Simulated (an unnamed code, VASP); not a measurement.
# Two plane-wave programs on WSeS

Contents of INCAR:

```
PREC = Accurate ; ENCUT = 400
EDIFF = 1E-6 ; ISMEAR = 0
SIGMA = 0.04 ; LREAL = F
LASPH = T ; NELM = 120
ALGO = Normal ; ISIF = 2
LWAVE = F ; LCHARG = F
LDIPOL = T ; IDIPOL = 3
DIPOL = 0.5 0.5 0.620 ; GGA = CA
NBANDS = 20 ; GGA_COMPAT = F
NELMDL = -8
```

The input KPOINTS:

```
regular mesh
0
Gamma
  12 12 1
```

The input POSCAR:

```
WSeS
1.0
    3.2296401448      0.0000000000      0.0000000000
   -1.6148200724      2.7969504105      0.0000000000
    0.0000000000      0.0000000000     24.3200000000
S W Se
1 1 1
Direct
    0.0000000000      0.0000000000      0.5552389148
    0.3333333333      0.6666666667      0.6171962447
    0.0000000000      0.0000000000      0.6864491793
```

Input for the unnamed code:

```yaml
crystal:
  lattice:
    - [3.2296401448, 0.0, 0.0]
    - [-1.6148200724, 2.7969504105, 0.0]
    - [0.0, 0.0, 24.32]
  atoms:
    - { symbol: S, position: [0.0, 0.0, 0.5552389148] }
    - { symbol: W, position: [0.3333333333, 0.6666666667, 0.6171962447] }
    - { symbol: Se, position: [0.0, 0.0, 0.6864491793] }
basis:
  ecutwfc: 420
kpoints:
  mp_grid: { grid: [12, 12, 1] }
hamiltonian:
  xc: lda
  pseudopotentials: { kind: paw, paw: { folder: soft_1 } }
scf:
  occupations: { method: gaussian, width: 0.04 }
  n_extra_bands: 7
  max_iter: 160
output:
  forces: true
  eigenvalues: true
  write_density: true
  write_potential: true
  elf: true
  volumetric_format: npy
efield:
  axis: 3
  dipole_correction: true
```

Alike in both runs: task single point; functional LDA; k mesh 12 × 12 × 1; occupations gaussian, width 0.04 eV; no spin polarisation.

```csv
,VASP,unnamed code
version,VASP 6.6.1,unnamed code
potentials or method,"VASP PAW LDA potentials, release 64 (S, W_sv, Se), cutoff 400 eV","scalar-relativistic, plane waves, PAW"
valence electrons in the cell,26,36
```

|  | VASP | unnamed code | unnamed code less VASP |
| --- | --- | --- | --- |
| gap on the k mesh at the Fermi level (eV) | 1.67 | 1.66 | -0.009 |
| least direct gap on the mesh (eV) | 1.70 | 1.69 | -0.006 |
| rms of the force components (eV/Å) | 0.045 | 0.042 | -0.0037 |

LDA's correlation is that of Perdew and Zunger in VASP and of Perdew and Wang (1992) in the unnamed code. Atom by atom the forces differ by 0.042 eV/Å (rms over components). VASP's potentials hold 26 valence electrons a cell and the unnamed code's 36, so a difference there can come from the potentials and not from the codes. The unnamed code's warnings: xc potential rough in thin density.

Neither program's run includes spin-orbit coupling.

Time and hardware:

- unnamed code: 11 s of wall time on 2 threads of an Intel Xeon Platinum 8259CL (Skylake/Cascade Lake), started by `dft run input.yaml --threads 2 --pin off --max-ram 5120MiB --backend cpu --events-out ev --progress --plain --runs-dir out`.

Each time is that of a single run on a host shared with other jobs, which can slow it. A time includes anything else that the run computed. The unnamed code was a development build. These times show the scale of the cost.
